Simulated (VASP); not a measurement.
Set up this calculation in VASP 6.6.1, as the native input.

```
Task                   : single point
Functional             : PBE
Potentials or basis    : VASP PAW PBE potentials, release 64 (Cu)
Cutoff                 : 520 eV
k mesh                 : 18 × 18 × 7
Occupations            : gaussian, width 0.1 eV
Spin                   : no spin polarisation
Dipole correction      : no
Further INCAR settings : ALGO = Fast; EDIFF = 1e-07; NBANDS = 24
```

The structure of Cu lies in POSCAR:

```
Cu
1.0
    2.5689694241      0.0000000000      0.0000000000
   -1.2844847121      2.2247927828      0.0000000000
    0.0000000000      0.0000000000      6.2768252497
Cu
3
Direct
    0.0000000000      0.0000000000      0.0000000000
    0.3333333333      0.6666666667      0.3333333333
    0.6666666667      0.3333333333      0.6666666667
```

The input as run:

INCAR

```
SYSTEM = Cu
ALGO     = Fast           ! electronic algorithm
EDIFF    = 1E-7           ! SCF threshold, eV
ENCUT    = 520            ! plane-wave cutoff, eV
GGA      = PE             ! functional
ISIF     = 2              ! what is computed and relaxed
ISMEAR   = 0              ! smearing method
LASPH    = .TRUE.         ! aspherical terms in the spheres
LCHARG   = .FALSE.        ! write CHGCAR
LREAL    = .FALSE.        ! projectors in reciprocal space
LWAVE    = .FALSE.        ! write WAVECAR
NBANDS   = 24             ! bands
NELM     = 80             ! most SCF steps
PREC     = Accurate       ! precision mode
SIGMA    = 0.1            ! smearing width, eV
```

KPOINTS

```
k-points
0
G
  18 18 7
  0 0 0
```

Potentials or basis: VASP PAW PBE potentials, release 64 (Cu).

Command:

```console
$ cat potpaw_PBE.64/Cu/POTCAR > POTCAR
$ mpirun -np 1 vasp_std > vasp.out
```

It gave:

```yaml
Pressure: 0.5 GPa
Band_gap_on_the_k_mesh: zero (an odd number of electrons rules out a gap without spin polarisation)
```

Wall time 93 s on 1 thread of Intel(R) Xeon(R) 6975P-C (Granite Rapids), with other jobs on the host, peak memory 0.25 GiB.
